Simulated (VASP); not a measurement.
# K (Im-3m) in VASP: a series of runs

The runs below take K through single point, with LDA.

All numbers are computed with VASP 6.6.1; they aren't measurements. Logs are shortened: lines on timing, memory, paths and dates and some standing lists are left out, and cuts for length are marked.

### 1 The cell of the first run

It takes space group Im-3m (No. 229, cubic). Conventional cell: a = 5.051 Å, b = 5.051 Å, c = 5.051 Å, α = 90.00°, β = 90.00°, γ = 90.00°. Within 5.7 Å of K (site symmetry m-3m) lie 14 K at 4.37 to 5.05 Å.

### 2 Single point, LDA

The input, INCAR:

```
  PREC = Accurate
  ENCUT = 500
  EDIFF = 1E-6
  ISMEAR = -1
  SIGMA = 0.15
  LREAL = F
  LASPH = T
  NELM = 120
  ALGO = Normal
  ISIF = 2
  LWAVE = F
  LCHARG = T
  LELF = T
  LVHAR = T
  NBANDS = 10
  GGA_COMPAT = F
```

The input, KPOINTS:

```
Automatic mesh
0
Gamma
  10 10 10
```

The input, POSCAR:

```
K
1.0
   -2.5255769777      2.5255769777      2.5255769777
    2.5255769777     -2.5255769777      2.5255769777
    2.5255769777      2.5255769777     -2.5255769777
K
1
Direct
    0.0000000000      0.0000000000      0.0000000000
```

Potentials or basis: VASP PAW LDA potentials, release 64 (K_sv).

Run with:

```
$ cat potpaw_LDA.64/K_sv/POTCAR > POTCAR
$ mpirun -np 1 vasp_std > vasp.out
```

OUTCAR:

```text
PREC = Accurate
   ENCUT = 500
   EDIFF = 1E-6
   ISMEAR = -1
   LREAL = F
   LASPH = T
   NELM = 120
   ISIF = 2

 ion  position               nearest neighbor table
   1  0.000  0.000  0.000-

  LATTYP: Found a body centered cubic cell.
 ALAT       =     5.0511539554

  Lattice vectors:

 A1 = (  -2.5255769777,   2.5255769777,   2.5255769777)
 A2 = (   2.5255769777,  -2.5255769777,   2.5255769777)
 A3 = (   2.5255769777,   2.5255769777,  -2.5255769777)

Analysis of symmetry for initial positions (statically):
=====================================================================
 Subroutine PRICEL returns:
 Original cell was already a primitive cell.

 Routine SETGRP: Setting up the symmetry group for a
 body centered cubic supercell.

 Subroutine GETGRP returns: Found 48 space group operations
 (whereof 48 operations were pure point group operations)
 out of a pool of 48 trial point group operations.

The static configuration has the point symmetry O_h .

Analysis of symmetry for dynamics (positions and initial velocities):
=====================================================================
 Subroutine PRICEL returns:
 Original cell was already a primitive cell.

 Routine SETGRP: Setting up the symmetry group for a
 body centered cubic supercell.

 Subroutine GETGRP returns: Found 48 space group operations
 (whereof 48 operations were pure point group operations)
 out of a pool of 48 trial point group operations.

The dynamic configuration has the point symmetry O_h .

 Subroutine INISYM returns: Found 48 space group operations
 (whereof 48 operations are pure point group operations),
 and found     1 'primitive' translations

----------------------------------------------------------------------------------------

                                     Primitive cell

  volume of cell :      64.4380

  direct lattice vectors                    reciprocal lattice vectors
    -2.525576978  2.525576978  2.525576978     0.000000000  0.197974564  0.197974564
     2.525576978 -2.525576978  2.525576978     0.197974564  0.000000000  0.197974564
     2.525576978  2.525576978 -2.525576978     0.197974564  0.197974564  0.000000000

  length of vectors
     4.374427644  4.374427644  4.374427644     0.279978313  0.279978313  0.279978313

  position of ions in fractional coordinates (direct lattice)
     0.000000000  0.000000000  0.000000000

  ion indices of the primitive-cell ions
   primitive index   ion index
                 1           1

----------------------------------------------------------------------------------------

 KPOINTS: Automatic mesh

Automatic generation of k-mesh.
 Grid dimensions read from file:
 generate k-points for:   10   10   10

 Generating k-lattice:

  Cartesian coordinates                     Fractional coordinates (reciprocal lattice)
     0.000000000  0.019797456  0.019797456     0.100000000  0.000000000  0.000000000
     0.019797456  0.000000000  0.019797456     0.000000000  0.100000000  0.000000000
     0.019797456  0.019797456  0.000000000     0.000000000  0.000000000  0.100000000

  Length of vectors
     0.027997831  0.027997831  0.027997831

  Shift w.r.t. Gamma in fractional coordinates (k-lattice)
     0.000000000  0.000000000  0.000000000

 Subroutine IBZKPT returns following result:
 ===========================================

 Found     47 irreducible k-points:

 Following reciprocal coordinates:
            Coordinates               Weight
  0.000000  0.000000  0.000000      1.000000
  0.100000  0.000000  0.000000     12.000000
  0.200000  0.000000  0.000000     12.000000
  0.300000  0.000000  0.000000     12.000000
  0.400000  0.000000  0.000000     12.000000
  0.500000  0.000000  0.000000      6.000000
[... 16 lines left out ...]
  0.300000  0.300000  0.100000      8.000000
 -0.300000  0.300000  0.100000     24.000000
 [... further k-points ...]
   k-points           NKPTS =     47   k-points in BZ     NKDIM =     47   number of bands    NBANDS=     10
   number of dos      NEDOS =    301   number of ions     NIONS =      1
   total plane-waves  NPLWV =  32768
   dimension x,y,z NGX =    32 NGY =   32 NGZ =   32
   dimension x,y,z NGXF=    64 NGYF=   64 NGZF=   64
   ions per type =               1
   NGX,Y,Z   is equivalent  to a cutoff of  12.16, 12.16, 12.16 a.u.
   NGXF,Y,Z  is equivalent  to a cutoff of  24.32, 24.32, 24.32 a.u.
 SYSTEM =  unknown system
   PREC   = accura    normal or accurate (medium, high low for compatibility)
   ISTART =      0    job   : 0-new  1-cont  2-samecut
   ICHARG =      2    charge: 1-file 2-atom 10-const
   ISPIN  =      1    spin polarized calculation?
   LNONCOLLINEAR =      F non collinear calculations
   LSORBIT =      F    spin-orbit coupling
   LASPH  =      T    aspherical Exc in radial PAW
   ENCUT  =  500.0 eV  36.75 Ry    6.06 a.u.   7.98  7.98  7.98*2*pi/ulx,y,z
   NELM   =    120;   NELMIN=  2; NELMDL= -5     # of ELM steps
   EDIFF  = 0.1E-05   stopping-criterion for ELM
   LREAL  =      F    real-space projection
   EDIFFG = 0.1E-04   stopping-criterion for IOM
   NSW    =      0    number of steps for IOM
   IBRION =     -1    ionic relax: 0-MD 1-quasi-New 2-CG
   NFREE  =      0    steps in history (QN), initial steepest desc. (CG)
   ISIF   =      2    stress and relaxation
   ISYM   =      2    0-nonsym 1-usesym 2-fastsym
   POTIM  = 0.5000    time-step for ionic-motion
   TEBEG  =    0.0;   TEEND  =   0.0 temperature during run
   PSTRESS=    0.0 pullay stress
   NELECT =       9.0000    total number of electrons
   NUPDOWN=      -1.0000    fix difference up-down
   EMIN   =  10.00;   EMAX   =-10.00  energy-range for DOS
   EFERMI =   0.00;   METHOD = LEGACY
   ISMEAR =    -1;   SIGMA  =   0.15  broadening in eV -4-tet -1-fermi 0-gaus
   EFERMI_NEDOS =   21; number of points for ismear=-14 and -15
   IALGO  =     38    algorithm
   IMIX   =      4    mixing-type and parameters
     AMIX     =   0.40;   BMIX     =  1.00
     AMIX_MAG =   1.60;   BMIX_MAG =  1.00
  volume/ion in A,a.u.               =      64.44       434.85
  Fermi-wavevector in a.u.,A,eV,Ry     =   0.849392  1.605119  9.816162  0.721468
  Thomas-Fermi vector in A             =   1.965206
   LORBIT       =      0    0 simple, 1 ext, 2 COOP (PROOUT), +10 PAW based schemes
   GGA     = CA    functional components
   LHFCALC =     F    Hartree Fock is set to
   AEXX    =    0.0000 exact exchange contribution
   IVDW    =     0    specifies the selected vdW correction
   LEPSILON=     F    determine dielectric tensor
   LRPA    =     F    only Hartree local field effects (RPA)
 non-spin polarized calculation
  energy-cutoff  :      500.00
  volume of cell :       64.44
 maximum number of plane-waves:      1654
   NGX = 15   NGY = 15   NGZ = 15

 number of electron       8.9999998 magnetization

 Free energy of the ion-electron system (eV)
  ---------------------------------------------------
  ext. energy  EPLUGINS =         0.00000000
  ---------------------------------------------------
  free energy    TOTEN  =        -1.19183013 eV

  energy without entropy =       -1.13565494  energy(sigma->0) =       -1.16374253

 E-fermi :  -0.0174     XC(G=0):  -6.2203

 val. band max:       -0.0218442080   @ k =  -0.3000   0.4000   0.2000
 cond. band min:      -0.0167756622   @ k =   0.3000   0.2000   0.0000
 fundamental gap:      0.0050685458
 Fermi energy:        -0.0174272935

 k-point     1 :       0.0000    0.0000    0.0000
  band No.  band energies     occupation
      1     -31.7522      2.00000
      2     -15.4194      2.00000
      3     -15.4194      2.00000
      4     -15.4194      2.00000
      5      -2.3695      2.00000
      6       4.2683      0.00000
      7       4.2683      0.00000
      8       4.2683      0.00000
      9       5.2950      0.00000
     10       5.2950      0.00000

 k-point     2 :       0.1000    0.0000    0.0000
  band No.  band energies     occupation
      1     -31.7515      2.00000
      2     -15.4304      2.00000
      3     -15.4230      2.00000
      4     -15.4194      2.00000
      5      -2.2300      2.00000
      6       4.0873      0.00000
      7       4.1090      0.00000
      8       4.3857      0.00000
      9       5.0952      0.00000
     10       5.2715      0.00000

 k-point     3 :       0.2000    0.0000    0.0000
  band No.  band energies     occupation
      1     -31.7494      2.00000
      2     -15.4588      2.00000
      3     -15.4322      2.00000
      4     -15.4195      2.00000
      5      -1.8230      1.99999
      6       3.4091      0.00000
      7       3.7612      0.00000
      8       4.7325      0.00000
      9       5.0469      0.00000
     10       5.2581      0.00000

 k-point     4 :       0.3000    0.0000    0.0000
  band No.  band energies     occupation
      1     -31.7468      2.00000
      2     -15.4934      2.00000
      3     -15.4436      2.00000
      4     -15.4195      2.00000
      5      -1.1822      1.99915
      6       2.5112      0.00000
      7       3.4175      0.00000
      8       5.1409      0.00000
      9       5.2930      0.00000
     10       5.3477      0.00000
[... 222 lines left out ...]
 k-point    22 :      -0.2000    0.2000    0.1000
  band No.  band energies     occupation
      1     -31.7487      2.00000
      2     -15.4588      2.00000
      3     -15.4360      2.00000
      4     -15.4282      2.00000
      5      -1.6900      1.99997
      6       3.4511      0.00000
      7       3.7654      0.00000
      8       4.3726      0.00000
      9       4.7350      0.00000
     10       5.6608      0.00000

 k-point    23 :       0.3000    0.3000    0.1000
  band No.  band energies     occupation
      1     -31.7434      2.00000
      2     -15.4895      2.00000
      3     -15.4895      2.00000
      4     -15.4426      2.00000
      5       1.3056      0.00030
      6       1.3056      0.00030
      7       1.6271      0.00003
      8       4.0920      0.00000
      9       5.7640      0.00000
     10       5.7640      0.00000

 k-point    24 :      -0.3000    0.3000    0.1000
  band No.  band energies     occupation
      1     -31.7462      2.00000
      2     -15.4918      2.00000
      3     -15.4475      2.00000
      4     -15.4279      2.00000
      5      -1.0567      1.99804
      6       2.5580      0.00000
      7       3.4566      0.00000
      8       4.4547      0.00000
      9       5.2801      0.00000
     10       5.6903      0.00000

 [... further k-points ...]

------------------------ aborting loop because EDIFF is reached ----------------------------------------

  FORCE on cell =-STRESS in cart. coord.  units (eV):
  Direction    XX          YY          ZZ          XY          YZ          ZX
  --------------------------------------------------------------------------------------
  -------------------------------------------------------------------------------------
  Total       -0.0055407     -0.0055407     -0.0055407     -0.0000000      0.0000000      0.0000000
  in kB       -0.1377639     -0.1377639     -0.1377639     -0.0000000      0.0000000      0.0000000
  external PRESSURE =      -0.1377639 kB  Pullay stress =       0.0000000 kB

 VOLUME and BASIS-vectors are now :
 -----------------------------------------------------------------------------
  energy-cutoff  :      500.00
  volume of cell :       64.44
      direct lattice vectors                 reciprocal lattice vectors
    -2.525576978  2.525576978  2.525576978     0.000000000  0.197974564  0.197974564
     2.525576978 -2.525576978  2.525576978     0.197974564  0.000000000  0.197974564
     2.525576978  2.525576978 -2.525576978     0.197974564  0.197974564  0.000000000

 POSITION                                       TOTAL-FORCE (eV/Angst)
 -----------------------------------------------------------------------------------
      0.00000      0.00000      0.00000         0.000000      0.000000     -0.000000
 -----------------------------------------------------------------------------------
    total drift:                               -0.000000      0.000000     -0.000000

  FREE ENERGIE OF THE ION-ELECTRON SYSTEM (eV)
  ---------------------------------------------------
  free  energy   TOTEN  =        -1.1918301253 eV

  energy  without entropy=       -1.1356549380  energy(sigma->0) =       -1.16374253
```

Run time: 15 s. Hardware: 1 thread of Intel Xeon (Emerald Rapids), shared host; peak memory 0.16 GiB.

What came out:

* Free energy: -1.1918 eV
* Pressure: 0.0 GPa
* Band gap on the k mesh: zero (an odd number of electrons rules out a gap without spin polarisation)

### 3 Single point, LDA

The input, INCAR:

```
SYSTEM = K
ALGO = Normal ; EDIFF = 1E-6
ENCUT = 500 ; GGA = CA
GGA_COMPAT = .False. ; ISIF = 2
ISMEAR = 0 ; LASPH = .True.
LCHARG = .False. ; LREAL = .False.
LWAVE = .False. ; NBANDS = 10
NELM = 120 ; PREC = Accurate
SIGMA = 0.1
```

The input, KPOINTS:

```
k-points
0
Gamma
  10 10 10
  0 0 0
```

POSCAR is that of step 2.

Potentials or basis: VASP PAW LDA potentials, release 64 (K_sv).

Run with:

```
$ cat potpaw_LDA.64/K_sv/POTCAR > POTCAR
$ mpirun -np 1 vasp_std > vasp.out
```

Run time: 11 s. Hardware: 1 thread of Intel Xeon 8481C, shared host; peak memory 0.16 GiB.

It converged, with:

```
Free energy            : -1.1638 eV
Pressure               : 0.0 GPa
Band gap on the k mesh : zero (an odd number of electrons rules out a gap without spin polarisation)
```

Levels at points of the mesh, in eV from the Fermi level:
```tsv
k point	band 1	band 2	band 3	band 4	band 5	band 6	band 7	band 8	band 9	band 10
(0.00, 0.00, 0.00)	-31.74	-15.41	-15.41	-15.41	-2.36	4.28	4.28	4.28	5.30	5.30
(0.50, 0.00, 0.00)	-31.74	-15.52	-15.45	-15.41	0.39	0.81	3.11	5.01	5.83	6.45
(0.50, 0.50, 0.50)	-31.73	-15.49	-15.49	-15.49	1.59	1.59	3.83	3.83	3.83	6.41
```

The gap in the log of VASP goes by the Fermi energy; the results here count the filled bands.